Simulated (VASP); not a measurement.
Set up this calculation in VASP 6.6.1, as the native input.

- Task: single point
- Functional: PBEsol
- Potentials or basis: VASP PAW PBE potentials, release 64 (K_sv)
- Cutoff: 520 eV
- k mesh: 10 × 10 × 6
- Occupations: gaussian, width 0.1 eV
- Spin: no spin polarisation
- Dipole correction: no
- Further INCAR settings: ALGO = Fast; EDIFF = 1e-07; NBANDS = 16

The structure of K lies in POSCAR:

```
K
1.0
    2.3803592292     -3.9497927140     -0.0522760156
    2.2994070202      3.9010334670      0.0243857263
   -0.0446834846      0.0739777272      7.4669071279
K
2
Direct
    0.8187443946      0.1995782838      0.2507335059
    0.1812556054      0.8004217162      0.7492664941
```

This cell differs from its parent crystal: atoms moved at random and the cell strained at random.

One way to write it, as run:

INCAR

```
SYSTEM = K
PREC = Accurate
ENCUT = 520
EDIFF = 1E-7
ISMEAR = 0
SIGMA = 0.1
LREAL = .False.
LASPH = .True.
NELM = 80
ALGO = Fast
ISIF = 2
LWAVE = .False.
LCHARG = .False.
GGA = PS
NBANDS = 16
```

KPOINTS

```
regular mesh
0
Gamma
  10 10 6
  0 0 0
```

Potentials or basis: VASP PAW PBE potentials, release 64 (K_sv).

Command:

```bash
$ cat potpaw_PBE.64/K_sv/POTCAR > POTCAR
$ mpirun -np 1 vasp_std > vasp.out
```

It gave:

```yaml
Pressure: 0.1 GPa
Largest_force: 0.020 eV/Å
Band_gap_on_the_k_mesh: zero (bands 9 and 10 overlap by 2.44 eV)
```

Caveat: the cell differs from its parent crystal (atoms moved at random and the cell strained at random); the PAW data sets were made with another functional, which shifts forces and pressure a little.

It took 9.1 min on 1 thread of Intel(R) Xeon(R) Platinum 8375C CPU @ 2.90GHz (Ice Lake), on a shared host, peak memory 0.64 GiB.
